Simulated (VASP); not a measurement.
# Sb2TeO4 (Fd-3m) in VASP: single point with PBE

Aim: the single point of Sb2TeO4 with PBE.

Program: VASP 6.6.1. These are calculated values, not measurements. Logs are shortened: lines on timing, memory, paths and dates and some standing lists are left out, and cuts for length are marked.

## (1) The cell of the first run

Symmetry: Fd-3m, No. 227, cubic system. The conventional cell has a = 9.930 Å, b = 9.930 Å, c = 9.930 Å, α = 90.00°, β = 90.00°, γ = 90.00°. Within 3.1 Å of Sb (site symmetry -3m) lie 6 O at 2.37 Å. Within 3.1 Å of Te (site symmetry -43m) lie 4 O at 2.35 Å. Within 3.2 Å of O (site symmetry 3m) lie 1 Te at 2.35 Å and 3 Sb at 2.37 Å and 3 O at 3.18 Å.

## (2) Single point, PBE

File INCAR:

```
SYSTEM = Sb2TeO4
ALGO     = Normal         ! electronic algorithm
EDIFF    = 1E-6           ! SCF threshold, eV
ENCUT    = 600            ! plane-wave cutoff, eV
GGA      = PE             ! functional
GGA_COMPAT= .False.      
ISIF     = 2              ! what is computed and relaxed
ISMEAR   = 0              ! smearing method
LASPH    = .True.         ! aspherical terms in the spheres
LCHARG   = .False.        ! write CHGCAR
LREAL    = .False.        ! projectors in reciprocal space
LWAVE    = .False.        ! write WAVECAR
NBANDS   = 53             ! bands
NELM     = 120            ! most SCF steps
PREC     = Accurate       ! precision mode
SIGMA    = 0.15           ! smearing width, eV
```

File KPOINTS:

```
k-points
0
Gamma
  2 2 2
  0 0 0
```

File POSCAR:

```
Sb2TeO4
1.0
    0.0000000000      4.9648309550      4.9648309550
    4.9648309550      0.0000000000      4.9648309550
    4.9648309550      4.9648309550      0.0000000000
Sb Te O
4 2 8
Direct
    0.1250000000      0.6250000000      0.1250000000
    0.1250000000      0.1250000000      0.6250000000
    0.6250000000      0.1250000000      0.1250000000
    0.1250000000      0.1250000000      0.1250000000
    0.5000000000      0.5000000000      0.5000000000
    0.7500000000      0.7500000000      0.7500000000
    0.9102884502      0.3632371833      0.3632371833
    0.3632371833      0.3632371833      0.9102884502
    0.3632371833      0.9102884502      0.3632371833
    0.3632371833      0.3632371833      0.3632371833
    0.3397115498      0.8867628167      0.8867628167
    0.8867628167      0.8867628167      0.3397115498
    0.8867628167      0.8867628167      0.8867628167
    0.8867628167      0.3397115498      0.8867628167
```

Potentials or basis: VASP PAW PBE potentials, release 64 (Sb, Te, O).

Launch:

```bash
$ cat potpaw_PBE.64/Sb/POTCAR potpaw_PBE.64/Te/POTCAR potpaw_PBE.64/O/POTCAR > POTCAR
$ mpirun -np 1 vasp_std > vasp.out
```

OUTCAR:

```text
SYSTEM = Sb2TeO4
   EDIFF = 1E-6
   ENCUT = 600
   GGA = PE
   ISIF = 2
   ISMEAR = 0
   LASPH = .True.
   LREAL = .False.
   NELM = 120
   PREC = Accurate

 ion  position               nearest neighbor table
   1  0.125  0.625  0.125-   7 2.37   8 2.37  11 2.37  12 2.37  10 2.37  13 2.37   4 3.51   2 3.51
                             2 3.51   3 3.51   4 3.51   3 3.51
   2  0.125  0.125  0.625-   7 2.37   9 2.37  11 2.37  14 2.37  13 2.37  10 2.37   4 3.51   1 3.51
                             3 3.51   4 3.51   1 3.51   3 3.51
   3  0.625  0.125  0.125-   8 2.37   9 2.37  12 2.37  14 2.37  13 2.37  10 2.37   4 3.51   2 3.51
                             1 3.51   1 3.51   2 3.51   4 3.51
   4  0.125  0.125  0.125-   7 2.37   8 2.37   9 2.37  11 2.37  12 2.37  14 2.37   1 3.51   2 3.51
                             3 3.51   2 3.51   1 3.51   3 3.51
   5  0.500  0.500  0.500-  10 2.35   8 2.35   9 2.35   7 2.35
   6  0.750  0.750  0.750-  13 2.35  12 2.35  11 2.35  14 2.35
   7  0.910  0.363  0.363-   5 2.35   2 2.37   1 2.37   4 2.37
   8  0.363  0.363  0.910-   5 2.35   3 2.37   1 2.37   4 2.37
   9  0.363  0.910  0.363-   5 2.35   3 2.37   2 2.37   4 2.37
  10  0.363  0.363  0.363-   5 2.35   3 2.37   1 2.37   2 2.37
  11  0.340  0.887  0.887-   6 2.35   2 2.37   1 2.37   4 2.37
  12  0.887  0.887  0.340-   6 2.35   3 2.37   1 2.37   4 2.37
  13  0.887  0.887  0.887-   6 2.35   3 2.37   1 2.37   2 2.37
  14  0.887  0.340  0.887-   6 2.35   3 2.37   2 2.37   4 2.37

  LATTYP: Found a face centered cubic cell.
 ALAT       =     9.9296619100

  Lattice vectors:

 A1 = (   0.0000000000,   4.9648309550,   4.9648309550)
 A2 = (   4.9648309550,   0.0000000000,   4.9648309550)
 A3 = (   4.9648309550,   4.9648309550,   0.0000000000)

Analysis of symmetry for initial positions (statically):
=====================================================================
 Subroutine PRICEL returns:
 Original cell was already a primitive cell.

 Routine SETGRP: Setting up the symmetry group for a
 face centered cubic supercell.

 Subroutine GETGRP returns: Found 48 space group operations
 (whereof 24 operations were pure point group operations)
 out of a pool of 48 trial point group operations.

The static configuration has the point symmetry T_d .
 The point group associated with its full space group is O_h .

Analysis of symmetry for dynamics (positions and initial velocities):
=====================================================================
 Subroutine PRICEL returns:
 Original cell was already a primitive cell.

 Routine SETGRP: Setting up the symmetry group for a
 face centered cubic supercell.

 Subroutine GETGRP returns: Found 48 space group operations
 (whereof 24 operations were pure point group operations)
 out of a pool of 48 trial point group operations.

The dynamic configuration has the point symmetry T_d .
 The point group associated with its full space group is O_h .

 Subroutine INISYM returns: Found 48 space group operations
 (whereof 24 operations are pure point group operations),
 and found     1 'primitive' translations

----------------------------------------------------------------------------------------

                                     Primitive cell

  volume of cell :     244.7617

  direct lattice vectors                    reciprocal lattice vectors
     0.000000000  4.964830955  4.964830955    -0.100708363  0.100708363  0.100708363
     4.964830955  0.000000000  4.964830955     0.100708363 -0.100708363  0.100708363
     4.964830955  4.964830955  0.000000000     0.100708363  0.100708363 -0.100708363

  length of vectors
     7.021331271  7.021331271  7.021331271     0.174432002  0.174432002  0.174432002

  position of ions in fractional coordinates (direct lattice)
     0.125000000  0.625000000  0.125000000
     0.125000000  0.125000000  0.625000000
     0.625000000  0.125000000  0.125000000
     0.125000000  0.125000000  0.125000000
     0.500000000  0.500000000  0.500000000
     0.750000000  0.750000000  0.750000000
     0.910288450  0.363237183  0.363237183
     0.363237183  0.363237183  0.910288450
     0.363237183  0.910288450  0.363237183
     0.363237183  0.363237183  0.363237183
     0.339711550  0.886762817  0.886762817
     0.886762817  0.886762817  0.339711550
     0.886762817  0.886762817  0.886762817
     0.886762817  0.339711550  0.886762817

  ion indices of the primitive-cell ions
   primitive index   ion index
                 1           1
                 2           2
                 3           3
                 4           4
                 5           5
                 6           6
                 7           7
                 8           8
                 9           9
                10          10
                11          11
                12          12
                13          13
                14          14

----------------------------------------------------------------------------------------

 KPOINTS: k-points

Automatic generation of k-mesh.
 Grid dimensions read from file:
 generate k-points for:    2    2    2

 Generating k-lattice:

  Cartesian coordinates                     Fractional coordinates (reciprocal lattice)
    -0.050354182  0.050354182  0.050354182     0.500000000  0.000000000  0.000000000
     0.050354182 -0.050354182  0.050354182     0.000000000  0.500000000  0.000000000
     0.050354182  0.050354182 -0.050354182     0.000000000  0.000000000  0.500000000

  Length of vectors
     0.087216001  0.087216001  0.087216001

  Shift w.r.t. Gamma in fractional coordinates (k-lattice)
     0.000000000  0.000000000  0.000000000

 Subroutine IBZKPT returns following result:
 ===========================================

 Found      3 irreducible k-points:

 Following reciprocal coordinates:
            Coordinates               Weight
  0.000000  0.000000  0.000000      1.000000
  0.500000  0.000000  0.000000      4.000000
  0.500000  0.500000  0.000000      3.000000
   k-points           NKPTS =      3   k-points in BZ     NKDIM =      3   number of bands    NBANDS=     53
   number of dos      NEDOS =    301   number of ions     NIONS =     14
   total plane-waves  NPLWV = 175616
   dimension x,y,z NGX =    56 NGY =   56 NGZ =   56
   dimension x,y,z NGXF=   112 NGYF=  112 NGZF=  112
   ions per type =               4   2   8
   NGX,Y,Z   is equivalent  to a cutoff of  13.26, 13.26, 13.26 a.u.
   NGXF,Y,Z  is equivalent  to a cutoff of  26.52, 26.52, 26.52 a.u.
 SYSTEM =  Sb2TeO4
   PREC   = accura    normal or accurate (medium, high low for compatibility)
   ISTART =      0    job   : 0-new  1-cont  2-samecut
   ICHARG =      2    charge: 1-file 2-atom 10-const
   ISPIN  =      1    spin polarized calculation?
   LNONCOLLINEAR =      F non collinear calculations
   LSORBIT =      F    spin-orbit coupling
   LASPH  =      T    aspherical Exc in radial PAW
   ENCUT  =  600.0 eV  44.10 Ry    6.64 a.u.  14.02 14.02 14.02*2*pi/ulx,y,z
   NELM   =    120;   NELMIN=  2; NELMDL= -5     # of ELM steps
   EDIFF  = 0.1E-05   stopping-criterion for ELM
   LREAL  =      F    real-space projection
   EDIFFG = 0.1E-04   stopping-criterion for IOM
   NSW    =      0    number of steps for IOM
   IBRION =     -1    ionic relax: 0-MD 1-quasi-New 2-CG
   NFREE  =      0    steps in history (QN), initial steepest desc. (CG)
   ISIF   =      2    stress and relaxation
   ISYM   =      2    0-nonsym 1-usesym 2-fastsym
   POTIM  = 0.5000    time-step for ionic-motion
   TEBEG  =    0.0;   TEEND  =   0.0 temperature during run
   PSTRESS=    0.0 pullay stress
   NELECT =      80.0000    total number of electrons
   NUPDOWN=      -1.0000    fix difference up-down
   EMIN   =  10.00;   EMAX   =-10.00  energy-range for DOS
   EFERMI =   0.00;   METHOD = LEGACY
   ISMEAR =     0;   SIGMA  =   0.15  broadening in eV -4-tet -1-fermi 0-gaus
   EFERMI_NEDOS =   21; number of points for ismear=-14 and -15
   IALGO  =     38    algorithm
   IMIX   =      4    mixing-type and parameters
     AMIX     =   0.40;   BMIX     =  1.00
     AMIX_MAG =   1.60;   BMIX_MAG =  1.00
  volume/ion in A,a.u.               =      17.48       117.98
  Fermi-wavevector in a.u.,A,eV,Ry     =   1.127692  2.131028 17.302372  1.271688
  Thomas-Fermi vector in A             =   2.264379
   LORBIT       =      0    0 simple, 1 ext, 2 COOP (PROOUT), +10 PAW based schemes
   GGA     = PE    functional components
   LHFCALC =     F    Hartree Fock is set to
   AEXX    =    0.0000 exact exchange contribution
   IVDW    =     0    specifies the selected vdW correction
   LEPSILON=     F    determine dielectric tensor
   LRPA    =     F    only Hartree local field effects (RPA)
 non-spin polarized calculation
 Gauss-broadening in eV      SIGMA  =   0.15
  energy-cutoff  :      600.00
  volume of cell :      244.76
 maximum number of plane-waves:      8192
   NGX = 29   NGY = 29   NGZ = 29

 number of electron      79.9999992 magnetization

 Free energy of the ion-electron system (eV)
  ---------------------------------------------------
  ext. energy  EPLUGINS =         0.00000000
  ---------------------------------------------------
  free energy    TOTEN  =       -70.68666635 eV

  energy without entropy =      -70.54063258  energy(sigma->0) =      -70.61364946

 E-fermi :   6.6557     XC(G=0):  -9.8894

 val. band max:        6.1986470468   @ k =   0.5000   0.0000   0.0000
 cond. band min:       6.6575175845   @ k =   0.5000   0.0000   0.0000
 fundamental gap:      0.4588705376
 Fermi energy:         6.6557159785

 k-point     1 :       0.0000    0.0000    0.0000
  band No.  band energies     occupation
      1     -13.2130      2.00000
      2     -12.5200      2.00000
      3     -12.2162      2.00000
      4     -12.2162      2.00000
      5     -12.2162      2.00000
      6     -12.0262      2.00000
[... 44 lines left out ...]
     51      10.6037      0.00000
     52      10.6037      0.00000

 k-point     2 :       0.5000    0.0000    0.0000
  band No.  band energies     occupation
      1     -12.9336      2.00000
      2     -12.7125      2.00000
      3     -12.3070      2.00000
      4     -12.1345      2.00000
      5     -12.1345      2.00000
      6     -12.1192      2.00000
[... 44 lines left out ...]
     51      10.4163      0.00000
     52      10.4163      0.00000

 k-point     3 :       0.5000    0.5000    0.0000
  band No.  band energies     occupation
      1     -12.7554      2.00000
      2     -12.7554      2.00000
      3     -12.3007      2.00000
      4     -12.3007      2.00000
      5     -12.2430      2.00000
      6     -12.2430      2.00000
[... 44 lines left out ...]
     51       9.9061      0.00000
     52       9.9061      0.00000
 [bands above 52 left out]

------------------------ aborting loop because EDIFF is reached ----------------------------------------

  FORCE on cell =-STRESS in cart. coord.  units (eV):
  Direction    XX          YY          ZZ          XY          YZ          ZX
  --------------------------------------------------------------------------------------
  -------------------------------------------------------------------------------------
  Total       -1.2694137     -1.2694137     -1.2694137      0.0000000      0.0000000     -0.0000000
  in kB       -8.3094133     -8.3094133     -8.3094133      0.0000000      0.0000000     -0.0000000
  external PRESSURE =      -8.3094133 kB  Pullay stress =       0.0000000 kB

 VOLUME and BASIS-vectors are now :
 -----------------------------------------------------------------------------
  energy-cutoff  :      600.00
  volume of cell :      244.76
      direct lattice vectors                 reciprocal lattice vectors
     0.000000000  4.964830955  4.964830955    -0.100708363  0.100708363  0.100708363
     4.964830955  0.000000000  4.964830955     0.100708363 -0.100708363  0.100708363
     4.964830955  4.964830955  0.000000000     0.100708363  0.100708363 -0.100708363

 POSITION                                       TOTAL-FORCE (eV/Angst)
 -----------------------------------------------------------------------------------
      3.72362      1.24121      3.72362        -0.000000     -0.000000     -0.000000
      3.72362      3.72362      1.24121        -0.000000     -0.000000     -0.000000
      1.24121      3.72362      3.72362        -0.000000     -0.000000     -0.000000
      1.24121      1.24121      1.24121        -0.000000     -0.000000     -0.000000
      4.96483      4.96483      4.96483        -0.000000     -0.000000     -0.000000
      7.44725      7.44725      7.44725        -0.000000     -0.000000     -0.000000
      3.60682      6.32284      6.32284         0.007870     -0.007870     -0.007870
      6.32284      6.32284      3.60682        -0.007870     -0.007870      0.007870
      6.32284      3.60682      6.32284        -0.007870      0.007870     -0.007870
      3.60682      3.60682      3.60682         0.007870      0.007870      0.007870
      8.80525      6.08924      6.08924        -0.007870      0.007870      0.007870
      6.08924      6.08924      8.80525         0.007870      0.007870     -0.007870
      8.80525      8.80525      8.80525        -0.007870     -0.007870     -0.007870
      6.08924      8.80525      6.08924         0.007870     -0.007870      0.007870
 -----------------------------------------------------------------------------------
    total drift:                                0.000000     -0.000000      0.000000

  FREE ENERGIE OF THE ION-ELECTRON SYSTEM (eV)
  ---------------------------------------------------
  free  energy   TOTEN  =       -70.6866663456 eV

  energy  without entropy=      -70.5406325759  energy(sigma->0) =      -70.61364946
```

Run time: 2.5 min. Hardware: 1 thread of Intel Xeon (Emerald Rapids), shared host; peak memory 0.44 GiB.

Results:

```
Free energy            : -70.6867 eV
Pressure               : -0.8 GPa
Largest force          : 0.014 eV/Å
Band gap on the k mesh : zero (bands 40 and 41 overlap by 0.83 eV)
```

Forces in eV/Å, atoms in the order of the input:
```
Sb   0.000  0.000  0.000
Sb   0.000  0.000  0.000
Sb   0.000  0.000  0.000
Sb   0.000  0.000  0.000
Te   0.000  0.000  0.000
Te   0.000  0.000  0.000
O    0.008 -0.008 -0.008
O   -0.008 -0.008  0.008
O   -0.008  0.008 -0.008
O    0.008  0.008  0.008
O   -0.008  0.008  0.008
O    0.008  0.008 -0.008
O   -0.008 -0.008 -0.008
O    0.008 -0.008  0.008
```

Levels at points of the mesh, in eV from the Fermi level:
```
           k point  band 38  band 39  band 40  band 41  band 42  band 43
(0.00, 0.00, 0.00)    -1.88    -0.78    -0.78    -0.78     0.84     0.84
(0.50, 0.00, 0.00)    -1.51    -0.46    -0.46     0.00     0.20     1.03
(0.50, 0.50, 0.00)    -1.14     0.05     0.05     0.10     0.10     0.99
```

Caveat: the k points lie up to 0.55 Å⁻¹ apart, too coarse for converged energies and pressures of a metal; spin-orbit coupling is left out, which moves the levels of the heavy elements.

The gap in the log of VASP goes by the Fermi energy; the results here count the filled bands.